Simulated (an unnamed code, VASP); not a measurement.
# Two plane-wave programs on CaMg

INCAR

```
  PREC = Accurate
  ENCUT = 520
  EDIFF = 1E-6
  ISMEAR = 0
  SIGMA = 0.15
  LREAL = F
  LASPH = T
  NELM = 80
  ALGO = Fast
  ISIF = 2
  LWAVE = F
  LCHARG = F
  GGA = CA
  NBANDS = 13
```

KPOINTS

```
Automatic mesh
0
Gamma
  14 14 14
```

File POSCAR:

```
CaMg
1.0
    3.2420506950      0.0000000000      0.0000000000
    0.0000000000      3.2420506950      0.0000000000
    0.0000000000      0.0000000000      4.5900953740
Ca Mg
1 1
Direct
    0.0000000000      0.0000000000      0.0000000000
    0.5000000000      0.5000000000      0.5000000000
```

Input for the unnamed code:

```yaml
crystal:
  lattice:
    - [3.242050695, 0.0, 0.0]
    - [0.0, 3.242050695, 0.0]
    - [0.0, 0.0, 4.590095374]
  atoms:
    - { symbol: Ca, position: [0.0, 0.0, 0.0] }
    - { symbol: Mg, position: [0.5, 0.5, 0.5] }
basis:
  ecutwfc: 520.0
kpoints:
  mp_grid: { grid: [14, 14, 14] }
hamiltonian:
  xc: lda
scf:
  occupations: { method: gaussian, width: 0.15 }
output:
  forces: true
  stress: true
  eigenvalues: true
```

Alike in both runs: task single point; functional LDA; k mesh 14 × 14 × 14; occupations gaussian, width 0.15 eV; no spin polarisation.

|  | VASP | unnamed code |
| --- | --- | --- |
| version | VASP 6.6.1 | unnamed code |
| potentials or method | VASP PAW LDA potentials, release 64 (Ca_sv, Mg) | scalar-relativistic, plane waves, PAW |
| plane-wave cutoff (eV) | 520 | 520 |
| valence electrons in the cell | 12 | 20 |

VASP gave:

| Property | Result |
| --- | --- |
| gap on the k mesh at the Fermi level (eV) | none |
| pressure (GPa) | 6.6 |
| traceless stress, the component that is largest in VASP (GPa) | -1.66 |

Problem. Which values does the unnamed code return?

Solution. gap on the k mesh at the Fermi level (eV): none; pressure (GPa): 6.7; traceless stress, the component that is largest in VASP (GPa): -1.64.

LDA's correlation is that of Perdew and Zunger in VASP and of Perdew and Wang (1992) in the unnamed code. A gap of «none» marks a metal or a gap that the smearing closes. VASP's potentials hold 12 valence electrons a cell and the unnamed code's 20, so a difference there can come from the potentials and not from the codes.

Run times:

|  | unnamed code | VASP |
| --- | --- | --- |
| wall time | 7.5 s | not given |
| run on | 1 thread | 1 core |
| processor | Intel Xeon Platinum 8488C (Sapphire Rapids) | Intel Xeon 6975P-C (Granite Rapids) |
| launch command | `dft run input.yaml --threads 1 --pin off --max-ram 2048MiB --backend cpu --events-out ev --progress --plain --runs-dir out` | `mpirun -np 1 vasp_std > vasp.out` |

Each run was timed once on a shared host, so it is rough. A run may also have computed things that aren't shown. The unnamed code was a development build.
